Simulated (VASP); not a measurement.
# ZnS (F-43m) in VASP: a series of runs

Runs on ZnS. Level: PBE. Tasks: single point.

All numbers are computed with VASP 6.6.1; they aren't measurements. Logs are shortened: lines on timing, memory, paths and dates and some standing lists are left out, and cuts for length are marked.

## (1) The cell of the first run

Symmetry: F-43m, No. 216, cubic system. Conventional cell: a = 5.442 Å, b = 5.442 Å, c = 5.442 Å, α = 90.00°, β = 90.00°, γ = 90.00°. Within 3.1 Å of Zn (site symmetry -43m) lie 4 S at 2.36 Å. S (site symmetry -43m) has 4 Zn at 2.36 Å within 3.1 Å.

## (2) Single point, PBE

The input, INCAR:

```
PREC = Accurate
ENCUT = 500
EDIFF = 1E-6
ISMEAR = 0
SIGMA = 0.02
LREAL = False
LASPH = True
NELM = 120
ALGO = Normal
ISIF = 2
LWAVE = False
LCHARG = False
GGA = PE
NBANDS = 16
GGA_COMPAT = False
```

The input, KPOINTS:

```
regular mesh
0
Gamma
  8 8 8
```

The input, POSCAR:

```
ZnS
1.0
    0.0000000000      2.7211787028      2.7211787028
    2.7211787028      0.0000000000      2.7211787028
    2.7211787028      2.7211787028      0.0000000000
Zn S
1 1
Direct
    0.0000000000      0.0000000000      0.0000000000
    0.2500000000      0.2500000000      0.2500000000
```

Potentials or basis: VASP PAW PBE potentials, release 64 (Zn, S).

Run with:

```sh
$ cat potpaw_PBE.64/Zn/POTCAR potpaw_PBE.64/S/POTCAR > POTCAR
$ mpirun -np 1 vasp_std > vasp.out
```

OUTCAR:

```text
PREC = Accurate
   ENCUT = 500
   EDIFF = 1E-6
   ISMEAR = 0
   LREAL = False
   LASPH = True
   NELM = 120
   ISIF = 2
   GGA = PE

 ion  position               nearest neighbor table
   1  0.000  0.000  0.000-   2 2.36   2 2.36   2 2.36   2 2.36
   2  0.250  0.250  0.250-   1 2.36   1 2.36   1 2.36   1 2.36

  LATTYP: Found a face centered cubic cell.
 ALAT       =     5.4423574056

  Lattice vectors:

 A1 = (   0.0000000000,   2.7211787028,   2.7211787028)
 A2 = (   2.7211787028,   0.0000000000,   2.7211787028)
 A3 = (   2.7211787028,   2.7211787028,   0.0000000000)

Analysis of symmetry for initial positions (statically):
=====================================================================
 Subroutine PRICEL returns:
 Original cell was already a primitive cell.

 Routine SETGRP: Setting up the symmetry group for a
 face centered cubic supercell.

 Subroutine GETGRP returns: Found 24 space group operations
 (whereof 24 operations were pure point group operations)
 out of a pool of 48 trial point group operations.

The static configuration has the point symmetry T_d .

Analysis of symmetry for dynamics (positions and initial velocities):
=====================================================================
 Subroutine PRICEL returns:
 Original cell was already a primitive cell.

 Routine SETGRP: Setting up the symmetry group for a
 face centered cubic supercell.

 Subroutine GETGRP returns: Found 24 space group operations
 (whereof 24 operations were pure point group operations)
 out of a pool of 48 trial point group operations.

The dynamic configuration has the point symmetry T_d .

 Subroutine INISYM returns: Found 24 space group operations
 (whereof 24 operations are pure point group operations),
 and found     1 'primitive' translations

----------------------------------------------------------------------------------------

                                     Primitive cell

  volume of cell :      40.2996

  direct lattice vectors                    reciprocal lattice vectors
     0.000000000  2.721178703  2.721178703    -0.183743905  0.183743905  0.183743905
     2.721178703  0.000000000  2.721178703     0.183743905 -0.183743905  0.183743905
     2.721178703  2.721178703  0.000000000     0.183743905  0.183743905 -0.183743905

  length of vectors
     3.848327827  3.848327827  3.848327827     0.318253778  0.318253778  0.318253778

  position of ions in fractional coordinates (direct lattice)
     0.000000000  0.000000000  0.000000000
     0.250000000  0.250000000  0.250000000

  ion indices of the primitive-cell ions
   primitive index   ion index
                 1           1
                 2           2

----------------------------------------------------------------------------------------

 KPOINTS: regular mesh

Automatic generation of k-mesh.
 Grid dimensions read from file:
 generate k-points for:    8    8    8

 Generating k-lattice:

  Cartesian coordinates                     Fractional coordinates (reciprocal lattice)
    -0.022967988  0.022967988  0.022967988     0.125000000  0.000000000  0.000000000
     0.022967988 -0.022967988  0.022967988     0.000000000  0.125000000  0.000000000
     0.022967988  0.022967988 -0.022967988     0.000000000  0.000000000  0.125000000

  Length of vectors
     0.039781722  0.039781722  0.039781722

  Shift w.r.t. Gamma in fractional coordinates (k-lattice)
     0.000000000  0.000000000  0.000000000

 Subroutine IBZKPT returns following result:
 ===========================================

 Found     29 irreducible k-points:

 Following reciprocal coordinates:
            Coordinates               Weight
  0.000000  0.000000  0.000000      1.000000
  0.125000  0.000000  0.000000      8.000000
  0.250000  0.000000  0.000000      8.000000
  0.375000  0.000000  0.000000      8.000000
  0.500000  0.000000  0.000000      4.000000
  0.125000  0.125000  0.000000      6.000000
[... 16 lines left out ...]
  0.500000  0.250000  0.125000     48.000000
 -0.375000  0.250000  0.125000     24.000000
 [... further k-points ...]
   k-points           NKPTS =     29   k-points in BZ     NKDIM =     29   number of bands    NBANDS=     16
   number of dos      NEDOS =    301   number of ions     NIONS =      2
   total plane-waves  NPLWV =  21952
   dimension x,y,z NGX =    28 NGY =   28 NGZ =   28
   dimension x,y,z NGXF=    56 NGYF=   56 NGZF=   56
   ions per type =               1   1
   NGX,Y,Z   is equivalent  to a cutoff of  12.10, 12.10, 12.10 a.u.
   NGXF,Y,Z  is equivalent  to a cutoff of  24.19, 24.19, 24.19 a.u.
 SYSTEM =  unknown system
   PREC   = accura    normal or accurate (medium, high low for compatibility)
   ISTART =      0    job   : 0-new  1-cont  2-samecut
   ICHARG =      2    charge: 1-file 2-atom 10-const
   ISPIN  =      1    spin polarized calculation?
   LNONCOLLINEAR =      F non collinear calculations
   LSORBIT =      F    spin-orbit coupling
   LASPH  =      T    aspherical Exc in radial PAW
   ENCUT  =  500.0 eV  36.75 Ry    6.06 a.u.   7.02  7.02  7.02*2*pi/ulx,y,z
   NELM   =    120;   NELMIN=  2; NELMDL= -5     # of ELM steps
   EDIFF  = 0.1E-05   stopping-criterion for ELM
   LREAL  =      F    real-space projection
[... 7 lines left out ...]
   TEBEG  =    0.0;   TEEND  =   0.0 temperature during run
   PSTRESS=    0.0 pullay stress
   NELECT =      18.0000    total number of electrons
   NUPDOWN=      -1.0000    fix difference up-down
   EMIN   =  10.00;   EMAX   =-10.00  energy-range for DOS
   EFERMI =   0.00;   METHOD = LEGACY
   ISMEAR =     0;   SIGMA  =   0.02  broadening in eV -4-tet -1-fermi 0-gaus
   EFERMI_NEDOS =   21; number of points for ismear=-14 and -15
   IALGO  =     38    algorithm
   IMIX   =      4    mixing-type and parameters
     AMIX     =   0.40;   BMIX     =  1.00
     AMIX_MAG =   1.60;   BMIX_MAG =  1.00
  volume/ion in A,a.u.               =      20.15       135.98
  Fermi-wavevector in a.u.,A,eV,Ry     =   1.251407  2.364816 21.306991  1.566020
  Thomas-Fermi vector in A             =   2.385356
   LORBIT       =      0    0 simple, 1 ext, 2 COOP (PROOUT), +10 PAW based schemes
   GGA     = PE    functional components
   LHFCALC =     F    Hartree Fock is set to
   AEXX    =    0.0000 exact exchange contribution
   IVDW    =     0    specifies the selected vdW correction
   LEPSILON=     F    determine dielectric tensor
   LRPA    =     F    only Hartree local field effects (RPA)
 non-spin polarized calculation
 Gauss-broadening in eV      SIGMA  =   0.02
  energy-cutoff  :      500.00
  volume of cell :       40.30
 maximum number of plane-waves:      1036
   NGX = 13   NGY = 13   NGZ = 13

 number of electron      17.9999988 magnetization

 Free energy of the ion-electron system (eV)
  ---------------------------------------------------
  ext. energy  EPLUGINS =         0.00000000
  ---------------------------------------------------
  free energy    TOTEN  =        -6.85208891 eV

  energy without entropy =       -6.85208891  energy(sigma->0) =       -6.85208891

 E-fermi :   2.0349     XC(G=0):  -9.5307

 val. band max:        1.9118574005   @ k =   0.0000   0.0000   0.0000
 cond. band min:       3.9330309369   @ k =   0.0000   0.0000   0.0000
 fundamental gap:      2.0211735363
 Fermi energy:         2.0348875146

 k-point     1 :       0.0000    0.0000    0.0000
  band No.  band energies     occupation
      1     -11.0829      2.00000
      2      -4.3458      2.00000
      3      -4.3458      2.00000
      4      -4.3458      2.00000
      5      -3.8725      2.00000
      6      -3.8725      2.00000
[... 8 lines left out ...]
     15      13.6494      0.00000
     16      13.6632      0.00000

 k-point     2 :       0.1250    0.0000    0.0000
  band No.  band energies     occupation
      1     -10.9705      2.00000
      2      -4.3428      2.00000
      3      -4.3257      2.00000
      4      -4.3257      2.00000
      5      -3.8741      2.00000
      6      -3.8741      2.00000
[... 8 lines left out ...]
     15      13.0663      0.00000
     16      14.4573      0.00000

 k-point     3 :       0.2500    0.0000    0.0000
  band No.  band energies     occupation
      1     -10.6775      2.00000
      2      -4.2917      2.00000
      3      -4.2817      2.00000
      4      -4.2817      2.00000
      5      -3.8710      2.00000
      6      -3.8710      2.00000
[... 8 lines left out ...]
     15      12.8670      0.00000
     16      14.0585      0.00000

 k-point     4 :       0.3750    0.0000    0.0000
  band No.  band energies     occupation
      1     -10.3461      2.00000
      2      -4.2468      2.00000
      3      -4.2468      2.00000
      4      -4.0744      2.00000
      5      -3.8551      2.00000
      6      -3.8551      2.00000
[... 8 lines left out ...]
     15      13.9502      0.00000
     16      13.9502      0.00000

 k-point     5 :       0.5000    0.0000    0.0000
  band No.  band energies     occupation
      1     -10.1944      2.00000
      2      -4.2358      2.00000
      3      -4.2358      2.00000
      4      -3.8439      2.00000
      5      -3.8439      2.00000
      6      -3.6768      2.00000
[... 8 lines left out ...]
     15      15.2642      0.00000
     16      15.2642      0.00000

 k-point     6 :       0.1250    0.1250    0.0000
  band No.  band energies     occupation
      1     -10.9330      2.00000
      2      -4.3625      2.00000
      3      -4.3084      2.00000
      4      -4.3084      2.00000
      5      -3.8880      2.00000
      6      -3.8621      2.00000
[... 8 lines left out ...]
     15      13.8496      0.00000
     16      14.9452      0.00000
[... 267 lines left out ...]
 k-point    21 :       0.5000    0.5000    0.0000
  band No.  band energies     occupation
      1      -9.8959      2.00000
      2      -4.3542      2.00000
      3      -4.0196      2.00000
      4      -4.0196      2.00000
      5      -3.8014      2.00000
      6      -3.6638      2.00000
[... 8 lines left out ...]
     15      15.5977      0.00000
     16      16.3802      0.00000

 k-point    22 :       0.3750    0.2500    0.1250
  band No.  band energies     occupation
      1     -10.4482      2.00000
      2      -4.3152      2.00000
      3      -4.2186      2.00000
      4      -4.1913      2.00000
      5      -3.8929      2.00000
      6      -3.8365      2.00000
[... 8 lines left out ...]
     15      14.6386      0.00000
     16      16.8618      0.00000

 k-point    23 :       0.5000    0.2500    0.1250
  band No.  band energies     occupation
      1     -10.1716      2.00000
      2      -4.2354      2.00000
      3      -4.1887      2.00000
      4      -4.0454      2.00000
      5      -3.8549      2.00000
      6      -3.8001      2.00000
[... 8 lines left out ...]
     15      15.5668      0.00000
     16      16.1488      0.00000

 k-point    24 :      -0.3750    0.2500    0.1250
  band No.  band energies     occupation
      1     -10.0482      2.00000
      2      -4.2216      2.00000
      3      -4.1688      2.00000
      4      -3.9202      2.00000
      5      -3.8602      2.00000
      6      -3.6136      2.00000
[... 8 lines left out ...]
     15      15.2949      0.00000
     16      16.0742      0.00000

 [... further k-points ...]
[... 5 lines left out ...]
  --------------------------------------------------------------------------------------
  -------------------------------------------------------------------------------------
  Total        0.0469067      0.0469067      0.0469067      0.0000000      0.0000000     -0.0000000
  in kB        1.8648501      1.8648501      1.8648501      0.0000000      0.0000000     -0.0000000
  external PRESSURE =       1.8648501 kB  Pullay stress =       0.0000000 kB

 VOLUME and BASIS-vectors are now :
 -----------------------------------------------------------------------------
  energy-cutoff  :      500.00
  volume of cell :       40.30
      direct lattice vectors                 reciprocal lattice vectors
     0.000000000  2.721178703  2.721178703    -0.183743905  0.183743905  0.183743905
     2.721178703  0.000000000  2.721178703     0.183743905 -0.183743905  0.183743905
     2.721178703  2.721178703  0.000000000     0.183743905  0.183743905 -0.183743905

 POSITION                                       TOTAL-FORCE (eV/Angst)
 -----------------------------------------------------------------------------------
      0.00000      0.00000      0.00000         0.000000      0.000000      0.000000
      1.36059      1.36059      1.36059        -0.000000     -0.000000     -0.000000
 -----------------------------------------------------------------------------------
    total drift:                                0.000000      0.000000      0.000000

  FREE ENERGIE OF THE ION-ELECTRON SYSTEM (eV)
  ---------------------------------------------------
  free  energy   TOTEN  =        -6.8520889069 eV

  energy  without entropy=       -6.8520889069  energy(sigma->0) =       -6.85208891
```

Run time: 28 s. Hardware: 1 thread of Intel Xeon 8259CL, shared host; peak memory 0.16 GiB.

What came out:

* Free energy: -6.8521 eV
* Pressure: 0.2 GPa
* Band gap on the k mesh: 2.02 eV

## (3) Single point, PBE

The input, INCAR:

```
SYSTEM = ZnS
  ALGO = Normal
  EDIFF = 1E-6
  ENCUT = 500
  GGA = PE
  GGA_COMPAT = .False.
  ISIF = 2
  ISMEAR = 0
  LASPH = .True.
  LCHARG = .True.
  LELF = .True.
  LREAL = .False.
  LVHAR = .True.
  LWAVE = .False.
  NBANDS = 16
  NELM = 120
  PREC = Accurate
  SIGMA = 0.02
```

The input, KPOINTS:

```
k-points
0
Gamma
  8 8 8
  0 0 0
```

POSCAR is that of step 2.

Potentials or basis: VASP PAW PBE potentials, release 64 (Zn, S).

Run with:

```sh
$ cat potpaw_PBE.64/Zn/POTCAR potpaw_PBE.64/S/POTCAR > POTCAR
$ mpirun -np 1 vasp_std > vasp.out
```

Wall time 25 s (1 thread of Intel Xeon 8259CL, shared host); peak memory 0.16 GiB.

The run converged. Its results:

```yaml
Free_energy: -6.8521 eV
Pressure: 0.2 GPa
Band_gap_on_the_k_mesh: 2.02 eV
```

Levels at points of the mesh, in eV from the valence-band top:
```tsv
k point	band 5	band 6	band 7	band 8	band 9	band 10	band 11	band 12	band 13	band 14
(0.00, 0.00, 0.00)	-5.78	-5.78	0.00	0.00	0.00	2.02	6.41	6.41	6.41	11.74
(0.50, 0.00, 0.00)	-5.76	-5.59	-5.15	-0.84	-0.84	3.27	6.94	6.94	8.79	12.07
(0.50, 0.50, 0.00)	-5.71	-5.58	-4.48	-2.14	-2.14	3.45	4.07	10.83	11.82	11.82
```
